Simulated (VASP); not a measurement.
# Cl (Fd-3m) in VASP: density of states with PBE

Aim: the density of states of Cl with PBE.

Everything below comes from runs of VASP 6.6.1. Logs are shortened: lines on timing, memory, paths and dates and some standing lists are left out, and cuts for length are marked.

**1. The cell of the first run**

It takes space group Fd-3m (No. 227, cubic). The conventional cell has a = 6.472 Å, b = 6.472 Å, c = 6.472 Å, α = 90.00°, β = 90.00°, γ = 90.00°. Within 3.7 Å of Cl (site symmetry -43m) lie 4 Cl at 2.80 Å.

**2. Density of states, PBE**

The input, POSCAR:

```
Cl
1.0
    0.0000000000      3.2358498239      3.2358498239
    3.2358498239      0.0000000000      3.2358498239
    3.2358498239      3.2358498239      0.0000000000
Cl
2
Direct
    0.0000000000      0.0000000000      0.0000000000
    0.2500000000      0.2500000000      0.2500000000
```

The input, INCAR.step1:

```
  PREC = Accurate
  ENCUT = 520
  EDIFF = 1E-7
  ISMEAR = -1
  SIGMA = 0.08
  LREAL = F
  LASPH = T
  NELM = 100
  ALGO = Normal
  ISIF = 2
  LWAVE = F
  LCHARG = T
  GGA = PE
  NBANDS = 14
```

The input, KPOINTS.step1:

```
Automatic mesh
0
Gamma
  14 14 14
```

The input, INCAR.step2:

```
  PREC = Accurate
  ENCUT = 520
  EDIFF = 1E-7
  ISMEAR = -5
  SIGMA = 0.08
  LREAL = F
  LASPH = T
  NELM = 100
  ALGO = Normal
  ISIF = 2
  LWAVE = F
  LCHARG = F
  GGA = PE
  LORBIT = 10
  NEDOS = 1001
  ICHARG = 11
```

The input, KPOINTS.step2:

```
Automatic mesh
0
Gamma
  21 21 21
```

Potentials or basis: VASP PAW PBE potentials, release 64 (Cl).

The run is started by

```console
cat potpaw_PBE.64/Cl/POTCAR > POTCAR
cp INCAR.step1 INCAR
cp KPOINTS.step1 KPOINTS
mpirun -np 1 vasp_std > vasp.out
cp INCAR.step2 INCAR
cp KPOINTS.step2 KPOINTS
mpirun -np 1 vasp_std > vasp.out
```

OUTCAR:

```text
PREC = Accurate
   ENCUT = 520
   EDIFF = 1E-7
   ISMEAR = -5
   LREAL = F
   LASPH = T
   NELM = 100
   ISIF = 2
   GGA = PE
   LORBIT = 10
   ICHARG = 11

 ion  position               nearest neighbor table
   1  0.000  0.000  0.000-
   2  0.250  0.250  0.250-

  LATTYP: Found a face centered cubic cell.
 ALAT       =     6.4716996478

  Lattice vectors:

 A1 = (   0.0000000000,   3.2358498239,   3.2358498239)
 A2 = (   3.2358498239,   0.0000000000,   3.2358498239)
 A3 = (   3.2358498239,   3.2358498239,   0.0000000000)

Analysis of symmetry for initial positions (statically):
=====================================================================
 Subroutine PRICEL returns:
 Original cell was already a primitive cell.

 Routine SETGRP: Setting up the symmetry group for a
 face centered cubic supercell.

 Subroutine GETGRP returns: Found 48 space group operations
 (whereof 24 operations were pure point group operations)
 out of a pool of 48 trial point group operations.

The static configuration has the point symmetry T_d .
 The point group associated with its full space group is O_h .

Analysis of symmetry for dynamics (positions and initial velocities):
=====================================================================
 Subroutine PRICEL returns:
 Original cell was already a primitive cell.

 Routine SETGRP: Setting up the symmetry group for a
 face centered cubic supercell.

 Subroutine GETGRP returns: Found 48 space group operations
 (whereof 24 operations were pure point group operations)
 out of a pool of 48 trial point group operations.

The dynamic configuration has the point symmetry T_d .
 The point group associated with its full space group is O_h .

 Subroutine INISYM returns: Found 48 space group operations
 (whereof 24 operations are pure point group operations),
 and found     1 'primitive' translations

----------------------------------------------------------------------------------------

                                     Primitive cell

  volume of cell :      67.7634

  direct lattice vectors                    reciprocal lattice vectors
     0.000000000  3.235849824  3.235849824    -0.154518914  0.154518914  0.154518914
     3.235849824  0.000000000  3.235849824     0.154518914 -0.154518914  0.154518914
     3.235849824  3.235849824  0.000000000     0.154518914  0.154518914 -0.154518914

  length of vectors
     4.576182707  4.576182707  4.576182707     0.267634609  0.267634609  0.267634609

  position of ions in fractional coordinates (direct lattice)
     0.000000000  0.000000000  0.000000000
     0.250000000  0.250000000  0.250000000

  ion indices of the primitive-cell ions
   primitive index   ion index
                 1           1
                 2           2

----------------------------------------------------------------------------------------

 KPOINTS: Automatic mesh

Automatic generation of k-mesh.
 Grid dimensions read from file:
 generate k-points for:   21   21   21

 Generating k-lattice:

  Cartesian coordinates                     Fractional coordinates (reciprocal lattice)
    -0.007358044  0.007358044  0.007358044     0.047619048  0.000000000  0.000000000
     0.007358044 -0.007358044  0.007358044     0.000000000  0.047619048  0.000000000
     0.007358044  0.007358044 -0.007358044     0.000000000  0.000000000  0.047619048

  Length of vectors
     0.012744505  0.012744505  0.012744505

  Shift w.r.t. Gamma in fractional coordinates (k-lattice)
     0.000000000  0.000000000  0.000000000

 TETIRR: Found   1276 inequivalent tetrahedra from    55566

 Subroutine IBZKPT returns following result:
 ===========================================

 Found    286 irreducible k-points:

 Following reciprocal coordinates:
            Coordinates               Weight
  0.000000  0.000000  0.000000      1.000000
  0.047619  0.000000  0.000000      8.000000
  0.095238  0.000000  0.000000      8.000000
  0.142857  0.000000  0.000000      8.000000
  0.190476  0.000000  0.000000      8.000000
  0.238095  0.000000  0.000000      8.000000
[... 16 lines left out ...]
 -0.428571  0.047619  0.000000     24.000000
 -0.380952  0.047619  0.000000     24.000000
 [... further k-points ...]
   k-points           NKPTS =    286   k-points in BZ     NKDIM =    286   number of bands    NBANDS=     11
   number of dos      NEDOS =   1001   number of ions     NIONS =      2
   total plane-waves  NPLWV =  46656
   dimension x,y,z NGX =    36 NGY =   36 NGZ =   36
   dimension x,y,z NGXF=    72 NGYF=   72 NGZF=   72
   ions per type =               2
   NGX,Y,Z   is equivalent  to a cutoff of  13.08, 13.08, 13.08 a.u.
   NGXF,Y,Z  is equivalent  to a cutoff of  26.16, 26.16, 26.16 a.u.
 SYSTEM =  unknown system
   PREC   = accura    normal or accurate (medium, high low for compatibility)
   ISTART =      0    job   : 0-new  1-cont  2-samecut
   ICHARG =     11    charge: 1-file 2-atom 10-const
   ISPIN  =      1    spin polarized calculation?
   LNONCOLLINEAR =      F non collinear calculations
   LSORBIT =      F    spin-orbit coupling
   LASPH  =      T    aspherical Exc in radial PAW
   ENCUT  =  520.0 eV  38.22 Ry    6.18 a.u.   8.51  8.51  8.51*2*pi/ulx,y,z
   NELM   =    100;   NELMIN=  2; NELMDL=  0     # of ELM steps
   EDIFF  = 0.1E-06   stopping-criterion for ELM
   LREAL  =      F    real-space projection
   EDIFFG = 0.1E-05   stopping-criterion for IOM
   NSW    =      0    number of steps for IOM
   IBRION =     -1    ionic relax: 0-MD 1-quasi-New 2-CG
   NFREE  =      0    steps in history (QN), initial steepest desc. (CG)
   ISIF   =      2    stress and relaxation
   ISYM   =      2    0-nonsym 1-usesym 2-fastsym
   POTIM  = 0.5000    time-step for ionic-motion
   TEBEG  =    0.0;   TEEND  =   0.0 temperature during run
   PSTRESS=    0.0 pullay stress
   NELECT =      14.0000    total number of electrons
   NUPDOWN=      -1.0000    fix difference up-down
   EMIN   =  10.00;   EMAX   =-10.00  energy-range for DOS
   EFERMI =   0.00;   METHOD = LEGACY
   ISMEAR =    -5;   SIGMA  =   0.08  broadening in eV -4-tet -1-fermi 0-gaus
   EFERMI_NEDOS =   21; number of points for ismear=-14 and -15
   IALGO  =     38    algorithm
   IMIX   =      4    mixing-type and parameters
     AMIX     =   0.40;   BMIX     =  1.00
     AMIX_MAG =   1.60;   BMIX_MAG =  1.00
  volume/ion in A,a.u.               =      33.88       228.64
  Fermi-wavevector in a.u.,A,eV,Ry     =   0.967800  1.828878 12.743730  0.936638
  Thomas-Fermi vector in A             =   2.097717
   LORBIT       =     10    0 simple, 1 ext, 2 COOP (PROOUT), +10 PAW based schemes
   GGA     = PE    functional components
   LHFCALC =     F    Hartree Fock is set to
   AEXX    =    0.0000 exact exchange contribution
   IVDW    =     0    specifies the selected vdW correction
   LEPSILON=     F    determine dielectric tensor
   LRPA    =     F    only Hartree local field effects (RPA)
 non-spin polarized calculation
 Fermi weights with tetrahedron method with Bloechl corrections
  energy-cutoff  :      520.00
  volume of cell :       67.76
 maximum number of plane-waves:      1853
 NGX is ok and might be reduce to    36

 number of electron      13.9999999 magnetization

 Free energy of the ion-electron system (eV)
  ---------------------------------------------------
  ext. energy  EPLUGINS =         0.00000000
  ---------------------------------------------------
  free energy    TOTEN  =        -1.97592180 eV

  energy without entropy =       -1.97592180  energy(sigma->0) =       -1.97592180

 E-fermi :  -1.3382     XC(G=0):  -7.0448

 val. band max:       -1.3391089572   @ k =  -0.4762   0.2857   0.0952
 cond. band min:      -1.3362444827   @ k =  -0.4286   0.2857   0.0952
 fundamental gap:      0.0028644745
 Fermi energy:        -1.3381716256

 k-point     1 :       0.0000    0.0000    0.0000
  band No.  band energies     occupation
      1     -16.3931      2.00000
      2     -14.0289      2.00000
      3      -4.0096      2.00000
      4      -4.0096      2.00000
      5      -4.0096      2.00000
      6      -2.1771      2.00000
      7      -2.1771      2.00000
      8      -2.1771      2.00000
      9       5.0932      0.00000
     10       9.2638      0.00000
     11       9.2638      0.00000

 k-point     2 :       0.0476    0.0000    0.0000
  band No.  band energies     occupation
      1     -16.3846      2.00000
      2     -14.0411      2.00000
      3      -4.0209      2.00000
      4      -4.0209      2.00000
      5      -4.0185      2.00000
      6      -2.1678      2.00000
      7      -2.1626      2.00000
      8      -2.1626      2.00000
      9       5.1393      0.00000
     10       9.2078      0.00000
     11       9.2078      0.00000

 k-point     3 :       0.0952    0.0000    0.0000
  band No.  band energies     occupation
      1     -16.3596      2.00000
      2     -14.0773      2.00000
      3      -4.0527      2.00000
      4      -4.0527      2.00000
      5      -4.0452      2.00000
      6      -2.1390      2.00000
      7      -2.1213      2.00000
      8      -2.1213      2.00000
      9       5.2730      0.00000
     10       9.0803      0.00000
     11       9.0803      0.00000

 k-point     4 :       0.1429    0.0000    0.0000
  band No.  band energies     occupation
      1     -16.3188      2.00000
      2     -14.1354      2.00000
      3      -4.1001      2.00000
      4      -4.1001      2.00000
      5      -4.0892      2.00000
      6      -2.0880      2.00000
      7      -2.0594      2.00000
      8      -2.0594      2.00000
      9       5.4814      0.00000
     10       8.9441      0.00000
     11       8.9441      0.00000

 k-point     5 :       0.1905    0.0000    0.0000
  band No.  band energies     occupation
      1     -16.2637      2.00000
      2     -14.2122      2.00000
      3      -4.1564      2.00000
      4      -4.1564      2.00000
      5      -4.1480      2.00000
      6      -2.0145      2.00000
      7      -1.9849      2.00000
      8      -1.9849      2.00000
      9       5.7449      0.00000
     10       8.8358      0.00000
     11       8.8358      0.00000
[... 211 lines left out ...]
 k-point    21 :       0.4762    0.0476    0.0000
  band No.  band energies     occupation
      1     -15.8723      2.00000
      2     -14.7144      2.00000
      3      -4.5837      2.00000
      4      -4.4149      2.00000
      5      -4.2675      2.00000
      6      -1.7365      2.00000
      7      -1.6317      2.00000
      8      -1.4524      2.00000
      9       7.3007      0.00000
     10       8.1092      0.00000
     11       8.9659      0.00000

 k-point    22 :      -0.4762    0.0476    0.0000
  band No.  band energies     occupation
      1     -15.8602      2.00000
      2     -14.7289      2.00000
      3      -4.5942      2.00000
      4      -4.4112      2.00000
      5      -4.2774      2.00000
      6      -1.7193      2.00000
      7      -1.6359      2.00000
      8      -1.4393      2.00000
      9       7.3783      0.00000
     10       8.0273      0.00000
     11       8.9688      0.00000

 k-point    23 :      -0.4286    0.0476    0.0000
  band No.  band energies     occupation
      1     -15.8841      2.00000
      2     -14.7002      2.00000
      3      -4.5831      2.00000
      4      -4.3935      2.00000
      5      -4.2735      2.00000
      6      -1.7264      2.00000
      7      -1.6597      2.00000
      8      -1.4599      2.00000
      9       7.2321      0.00000
     10       8.2139      0.00000
     11       8.8823      0.00000

 k-point    24 :      -0.3810    0.0476    0.0000
  band No.  band energies     occupation
      1     -15.9377      2.00000
      2     -14.6353      2.00000
      3      -4.5514      2.00000
      4      -4.3627      2.00000
      5      -4.2562      2.00000
      6      -1.7584      2.00000
      7      -1.7016      2.00000
      8      -1.5100      2.00000
      9       7.0004      0.00000
     10       8.5013      0.00000
     11       8.7465      0.00000

 [... further k-points ...]

------------------------ aborting loop because EDIFF is reached ----------------------------------------

  FORCE on cell =-STRESS in cart. coord.  units (eV):
  Direction    XX          YY          ZZ          XY          YZ          ZX
  --------------------------------------------------------------------------------------
  -------------------------------------------------------------------------------------
  Total       -0.1799606     -0.1799606     -0.1799606      0.0000000     -0.0000000      0.0000000
  in kB       -4.2549359     -4.2549359     -4.2549359      0.0000000     -0.0000000      0.0000000
  external PRESSURE =      -4.2549359 kB  Pullay stress =       0.0000000 kB

 VOLUME and BASIS-vectors are now :
 -----------------------------------------------------------------------------
  energy-cutoff  :      520.00
  volume of cell :       67.76
      direct lattice vectors                 reciprocal lattice vectors
     0.000000000  3.235849824  3.235849824    -0.154518914  0.154518914  0.154518914
     3.235849824  0.000000000  3.235849824     0.154518914 -0.154518914  0.154518914
     3.235849824  3.235849824  0.000000000     0.154518914  0.154518914 -0.154518914

 POSITION                                       TOTAL-FORCE (eV/Angst)
 -----------------------------------------------------------------------------------
      0.00000      0.00000      0.00000         0.000000      0.000000      0.000000
      1.61792      1.61792      1.61792        -0.000000     -0.000000     -0.000000
 -----------------------------------------------------------------------------------
    total drift:                                0.000000      0.000000      0.000000

  FREE ENERGIE OF THE ION-ELECTRON SYSTEM (eV)
  ---------------------------------------------------
  free  energy   TOTEN  =        -1.9759217974 eV

  energy  without entropy=       -1.9759217974  energy(sigma->0) =       -1.97592180

 total charge

# of ion       s       p       d       tot
------------------------------------------
    1        1.643   3.257   0.000   4.900
    2        1.643   3.257   0.000   4.900
--------------------------------------------------
tot          3.285   6.514   0.000   9.799
```

It took 70 s on 1 thread of Intel Xeon 6975P-C (Granite Rapids), shared host; peak memory 0.3 GiB.

What came out:

```yaml
Valence_electrons_inside_the_program's_atomic_spheres: Cl 4.90
```

Caveat: tetrahedron occupations give inexact forces and stress in metals.
